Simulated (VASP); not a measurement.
# C: single point with PBEsol+D4

The system is C, a slab with vacuum.

```
CELL_PARAMETERS angstrom
2.45884 0.00000 0.00000
-1.22942 2.12942 0.00000
0.00000 0.00000 23.80000
ATOMIC_POSITIONS crystal
C 0.33333 0.66667 0.37815
C 0.66667 0.33333 0.37815
```

```json
{"Program": "VASP 6.6.1", "Task": "single point", "Functional": "PBEsol", "Dispersion": "D4", "Potentials or basis": "VASP PAW PBE potentials, release 64 (C)", "Cutoff": "520 eV", "k mesh": "18 × 18 × 1", "Occupations": "tetrahedron", "Spin": "no spin polarisation"}
```

```json
{
 "Band gap on the k mesh": "zero (filled and empty bands touch)",
 "Dispersion energy per atom": "-0.049 eV"
}
```

Levels at points of the mesh, in eV from the Fermi level:
| k point | band 1 | band 2 | band 3 | band 4 | band 5 | band 6 | band 7 | band 8 | band 9 |
| --- | --- | --- | --- | --- | --- | --- | --- | --- | --- |
| (0.00, 0.00, 0.00) | -19.55 | -7.71 | -3.00 | -3.00 | 3.38 | 4.15 | 4.38 | 4.98 | 5.32 |
| (0.50, 0.00, 0.00) | -14.24 | -13.29 | -6.43 | -2.38 | 1.66 | 7.43 | 11.26 | 11.40 | 12.11 |

Run time: 60 s on 1 thread of Intel(R) Xeon(R) Processor (Emerald Rapids), on a shared host, peak memory 0.23 GiB.
